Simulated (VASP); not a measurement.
# ZrS2 in VASP: single point with PBE+D3(BJ)

Aim: the single point of ZrS2 with PBE+D3(BJ).

Program: VASP 6.6.1. These are calculated values, not measurements. Logs are shortened: lines on timing, memory, paths and dates and some standing lists are left out, and cuts for length are marked.

**1. The cell of the first run**

The cell holds a slab with vacuum, 3 atoms: a = 3.648 Å, b = 3.648 Å, c = 22.500 Å, α = 90.00°, β = 90.00°, γ = 120.00°.

**2. Single point, PBE+D3(BJ)**

INCAR

```
SYSTEM = ZrS2
PREC = Accurate ; ENCUT = 400
EDIFF = 1E-6 ; ISMEAR = 0
SIGMA = 0.04 ; LREAL = .FALSE.
LASPH = .TRUE. ; NELM = 120
ALGO = Normal ; ISIF = 2
LWAVE = .FALSE. ; LCHARG = .FALSE.
LDIPOL = .TRUE. ; IDIPOL = 3
DIPOL = 0.5 0.5 0.402 ; GGA = PE
IVDW = 12 ; NBANDS = 19
GGA_COMPAT = .FALSE. ; NELMDL = -8
```

KPOINTS

```
regular mesh
0
G
  12 12 1
  0 0 0
```

POSCAR

```
ZrS2
1.0
    3.6484464444      0.0000000000      0.0000000000
   -1.8242232222      3.1596473052      0.0000000000
    0.0000000000      0.0000000000     22.5000000000
S Zr
2 1
Direct
    0.3333333333      0.6666666667      0.3375518717
    0.6666666667      0.3333333333      0.4672007173
    0.0000000000      0.0000000000      0.4023254192
```

Potentials or basis: VASP PAW PBE potentials, release 64 (S, Zr_sv).

Launch:

```bash
> cat potpaw_PBE.64/S/POTCAR potpaw_PBE.64/Zr_sv/POTCAR > POTCAR
> mpirun -np 1 vasp_std > vasp.out
```

OUTCAR:

```text
SYSTEM = ZrS2
   PREC = Accurate
   ENCUT = 400
   EDIFF = 1E-6
   ISMEAR = 0
   LREAL = .FALSE.
   LASPH = .TRUE.
   NELM = 120
   ISIF = 2
   GGA = PE
   IVDW = 12
   NELMDL = -8
 IVDW          = 12

 ion  position               nearest neighbor table
   1  0.333  0.667  0.338-   3 2.56   3 2.56   3 2.56
   2  0.667  0.333  0.467-   3 2.56   3 2.56   3 2.56
   3  0.000  0.000  0.402-   1 2.56   1 2.56   1 2.56   2 2.56   2 2.56   2 2.56

  LATTYP: Found a hexagonal cell.
 ALAT       =     3.6484464444
 C/A-ratio  =     6.1670084358

  Lattice vectors:

 A1 = (   3.6484464444,   0.0000000000,   0.0000000000)
 A2 = (  -1.8242232222,   3.1596473052,   0.0000000000)
 A3 = (   0.0000000000,   0.0000000000,  22.5000000000)

Analysis of symmetry for initial positions (statically):
=====================================================================
 Subroutine PRICEL returns:
 Original cell was already a primitive cell.

 Routine SETGRP: Setting up the symmetry group for a
 hexagonal supercell.

 Subroutine GETGRP returns: Found  6 space group operations
 (whereof  6 operations were pure point group operations)
 out of a pool of 24 trial point group operations.

The static configuration has the point symmetry C_3v.

Analysis of symmetry for dynamics (positions and initial velocities):
=====================================================================
 Subroutine PRICEL returns:
 Original cell was already a primitive cell.

 Routine SETGRP: Setting up the symmetry group for a
 hexagonal supercell.

 Subroutine GETGRP returns: Found  6 space group operations
 (whereof  6 operations were pure point group operations)
 out of a pool of 24 trial point group operations.

The dynamic configuration has the point symmetry C_3v.

 Subroutine INISYM returns: Found  6 space group operations
 (whereof  6 operations are pure point group operations),
 and found     1 'primitive' translations

----------------------------------------------------------------------------------------

                                     Primitive cell

  volume of cell :     259.3756

  direct lattice vectors                    reciprocal lattice vectors
     3.648446444  0.000000000  0.000000000     0.274089264  0.158245510  0.000000000
    -1.824223222  3.159647305  0.000000000     0.000000000  0.316491020  0.000000000
     0.000000000  0.000000000 22.500000000     0.000000000  0.000000000  0.044444444

  length of vectors
     3.648446444  3.648446444 22.500000000     0.316491020  0.316491020  0.044444444

  position of ions in fractional coordinates (direct lattice)
     0.333333333  0.666666667  0.337551872
     0.666666667  0.333333333  0.467200717
     0.000000000  0.000000000  0.402325419

  ion indices of the primitive-cell ions
   primitive index   ion index
                 1           1
                 2           2
                 3           3

----------------------------------------------------------------------------------------

 KPOINTS: regular mesh

Automatic generation of k-mesh.
 Grid dimensions read from file:
 generate k-points for:   12   12    1

 Generating k-lattice:

  Cartesian coordinates                     Fractional coordinates (reciprocal lattice)
     0.022840772  0.013187126  0.000000000     0.083333333  0.000000000  0.000000000
     0.000000000  0.026374252  0.000000000     0.000000000  0.083333333  0.000000000
     0.000000000  0.000000000  0.044444444     0.000000000  0.000000000  1.000000000

  Length of vectors
     0.026374252  0.026374252  0.044444444

  Shift w.r.t. Gamma in fractional coordinates (k-lattice)
     0.000000000  0.000000000  0.000000000

 Subroutine IBZKPT returns following result:
 ===========================================

 Found     19 irreducible k-points:

 Following reciprocal coordinates:
            Coordinates               Weight
  0.000000  0.000000  0.000000      1.000000
  0.083333  0.000000  0.000000      6.000000
  0.166667  0.000000  0.000000      6.000000
  0.250000  0.000000  0.000000      6.000000
  0.333333  0.000000  0.000000      6.000000
  0.416667 -0.000000  0.000000      6.000000
[... 11 lines left out ...]
  0.333333  0.250000  0.000000     12.000000
  0.333333  0.333333  0.000000      2.000000
   k-points           NKPTS =     19   k-points in BZ     NKDIM =     19   number of bands    NBANDS=     19
   number of dos      NEDOS =    301   number of ions     NIONS =      3
   total plane-waves  NPLWV =  86400
   dimension x,y,z NGX =    24 NGY =   24 NGZ =  150
   dimension x,y,z NGXF=    48 NGYF=   48 NGZF=  300
   ions per type =               2   1
   NGX,Y,Z   is equivalent  to a cutoff of  10.94, 10.94, 11.08 a.u.
   NGXF,Y,Z  is equivalent  to a cutoff of  21.87, 21.87, 22.17 a.u.
 SYSTEM =  ZrS2
   PREC   = accura    normal or accurate (medium, high low for compatibility)
   ISTART =      0    job   : 0-new  1-cont  2-samecut
   ICHARG =      2    charge: 1-file 2-atom 10-const
   ISPIN  =      1    spin polarized calculation?
   LNONCOLLINEAR =      F non collinear calculations
   LSORBIT =      F    spin-orbit coupling
   LASPH  =      T    aspherical Exc in radial PAW
   ENCUT  =  400.0 eV  29.40 Ry    5.42 a.u.   5.95  5.95 36.69*2*pi/ulx,y,z
   NELM   =    120;   NELMIN=  2; NELMDL= -8     # of ELM steps
   EDIFF  = 0.1E-05   stopping-criterion for ELM
   LREAL  =      F    real-space projection
   EDIFFG = 0.1E-04   stopping-criterion for IOM
   NSW    =      0    number of steps for IOM
   IBRION =     -1    ionic relax: 0-MD 1-quasi-New 2-CG
   NFREE  =      0    steps in history (QN), initial steepest desc. (CG)
   ISIF   =      2    stress and relaxation
   ISYM   =      2    0-nonsym 1-usesym 2-fastsym
   POTIM  = 0.5000    time-step for ionic-motion
   TEBEG  =    0.0;   TEEND  =   0.0 temperature during run
   PSTRESS=    0.0 pullay stress
   NELECT =      24.0000    total number of electrons
   NUPDOWN=      -1.0000    fix difference up-down
   EMIN   =  10.00;   EMAX   =-10.00  energy-range for DOS
   EFERMI =   0.00;   METHOD = LEGACY
   ISMEAR =     0;   SIGMA  =   0.04  broadening in eV -4-tet -1-fermi 0-gaus
   EFERMI_NEDOS =   21; number of points for ismear=-14 and -15
   IALGO  =     38    algorithm
   IMIX   =      4    mixing-type and parameters
     AMIX     =   0.40;   BMIX     =  1.00
     AMIX_MAG =   1.60;   BMIX_MAG =  1.00
  volume/ion in A,a.u.               =      86.46       583.45
  Fermi-wavevector in a.u.,A,eV,Ry     =   0.740461  1.399268  7.459837  0.548283
  Thomas-Fermi vector in A             =   1.834869
   LORBIT       =      0    0 simple, 1 ext, 2 COOP (PROOUT), +10 PAW based schemes
   GGA     = PE    functional components
   LHFCALC =     F    Hartree Fock is set to
   AEXX    =    0.0000 exact exchange contribution
   IVDW    =    12    specifies the selected vdW correction
   LEPSILON=     F    determine dielectric tensor
   LRPA    =     F    only Hartree local field effects (RPA)
 non-spin polarized calculation
 Gauss-broadening in eV      SIGMA  =   0.04
  energy-cutoff  :      400.00
  volume of cell :      259.38
 maximum number of plane-waves:      4751
 NGX is ok and might be reduce to    24
   NGX = 11   NGY = 11   NGZ = 73

 dipolmoment           0.000000      0.000000     -0.000001 electrons x Angstroem

 number of electron      24.0000007 magnetization

 dipolmoment           0.000000      0.000000      0.000464 electrons x Angstroem

 Free energy of the ion-electron system (eV)
  ---------------------------------------------------
  ext. energy  EPLUGINS =         0.00000000
  ---------------------------------------------------
  free energy    TOTEN  =       -21.42636937 eV

  energy without entropy =      -21.42636937  energy(sigma->0) =      -21.42636937

 E-fermi :  -3.1951     XC(G=0):  -2.9509

 val. band max:       -3.5273752892   @ k =   0.0000   0.0000   0.0000
 cond. band min:      -2.4253776761   @ k =   0.5000   0.0000   0.0000
 fundamental gap:      1.1019976131
 Fermi energy:        -3.1951219535

 k-point     1 :       0.0000    0.0000    0.0000
  band No.  band energies     occupation
      1     -52.3834      2.00000
      2     -30.4511      2.00000
      3     -30.2914      2.00000
      4     -30.2914      2.00000
      5     -15.9647      2.00000
      6     -14.8161      2.00000
[... 11 lines left out ...]
     18       2.0120      0.00000
     19       2.4892      0.00000

 k-point     2 :       0.0833    0.0000    0.0000
  band No.  band energies     occupation
      1     -52.3820      2.00000
      2     -30.4471      2.00000
      3     -30.3103      2.00000
      4     -30.2954      2.00000
      5     -15.8927      2.00000
      6     -14.8262      2.00000
[... 11 lines left out ...]
     18       2.2161      0.00000
     19       2.6363      0.00000

 k-point     3 :       0.1667    0.0000    0.0000
  band No.  band energies     occupation
      1     -52.3783      2.00000
      2     -30.4360      2.00000
      3     -30.3614      2.00000
      4     -30.3065      2.00000
      5     -15.6924      2.00000
      6     -14.8520      2.00000
[... 11 lines left out ...]
     18       2.6923      0.00000
     19       3.0096      0.00000

 k-point     4 :       0.2500    0.0000    0.0000
  band No.  band energies     occupation
      1     -52.3732      2.00000
      2     -30.4332      2.00000
      3     -30.4180      2.00000
      4     -30.3215      2.00000
      5     -15.4170      2.00000
      6     -14.8745      2.00000
[... 297 lines left out ...]
     18       4.5412      0.00000
     19       4.6342      0.00000

 k-point    18 :       0.3333    0.2500    0.0000
  band No.  band energies     occupation
      1     -52.3612      2.00000
      2     -30.5145      2.00000
      3     -30.4344      2.00000
      4     -30.3841      2.00000
      5     -14.8837      2.00000
      6     -14.7283      2.00000
[... 11 lines left out ...]
     18       4.6726      0.00000
     19       4.9562      0.00000

 k-point    19 :       0.3333    0.3333    0.0000
  band No.  band energies     occupation
      1     -52.3605      2.00000
      2     -30.4801      2.00000
      3     -30.4799      2.00000
      4     -30.3822      2.00000
      5     -14.7902      2.00000
      6     -14.7823      2.00000
[... 11 lines left out ...]
     18       5.0868      0.00000
     19       5.5675      0.00000

------------------------ aborting loop because EDIFF is reached ----------------------------------------

 vacuum level on the upper side and lower side of the slab       (xc-potential included)        -0.127        -0.132

 Edisp (eV)   -0.73728

 E8    (eV) :    -0.3344

  FORCE on cell =-STRESS in cart. coord.  units (eV):
  Direction    XX          YY          ZZ          XY          YZ          ZX
  --------------------------------------------------------------------------------------
  -------------------------------------------------------------------------------------
  Total      -0.03558    -0.03558    -0.01219     0.00000    -0.00000     0.00000
  in kB      -0.21976    -0.21976    -0.07531     0.00000    -0.00000     0.00000
  external pressure =       -0.17 kB  Pullay stress =        0.00 kB

 VOLUME and BASIS-vectors are now :
 -----------------------------------------------------------------------------
  energy-cutoff  :      400.00
  volume of cell :      259.38
      direct lattice vectors                 reciprocal lattice vectors
     3.648446444  0.000000000  0.000000000     0.274089264  0.158245510  0.000000000
    -1.824223222  3.159647305  0.000000000     0.000000000  0.316491020  0.000000000
     0.000000000  0.000000000 22.500000000     0.000000000  0.000000000  0.044444444

 POSITION                                       TOTAL-FORCE (eV/Angst)
 -----------------------------------------------------------------------------------
     -0.00000      2.10643      7.59492        -0.000000      0.000000     -0.021145
      1.82422      1.05322     10.51202        -0.000000      0.000000      0.002443
      0.00000      0.00000      9.05232         0.000000     -0.000000      0.018702
 -----------------------------------------------------------------------------------
    total drift:                                0.000000     -0.000000     -0.000507

  FREE ENERGIE OF THE ION-ELECTRON SYSTEM (eV)
  ---------------------------------------------------
  free  energy   TOTEN  =       -22.1636483193 eV

  energy  without entropy=      -22.1636483193  energy(sigma->0) =      -22.16364832

 vacuum level on the upper side and lower side of the slab         2.732         2.725
```

Run time: 1.7 min. Hardware: 1 thread of Intel Xeon 8481C, shared host; peak memory 0.31 GiB.

Results:

```yaml
Free_energy: -22.1636 eV
Largest_force: 0.021 eV/Å
Band_gap_on_the_k_mesh: 1.10 eV (least direct gap 1.69 eV)
Dispersion_energy_per_atom: -0.246 eV
```

Forces on the atoms (eV/Å):
```
S    0.000  0.000 -0.021
S    0.000  0.000  0.002
Zr   0.000  0.000  0.019
```
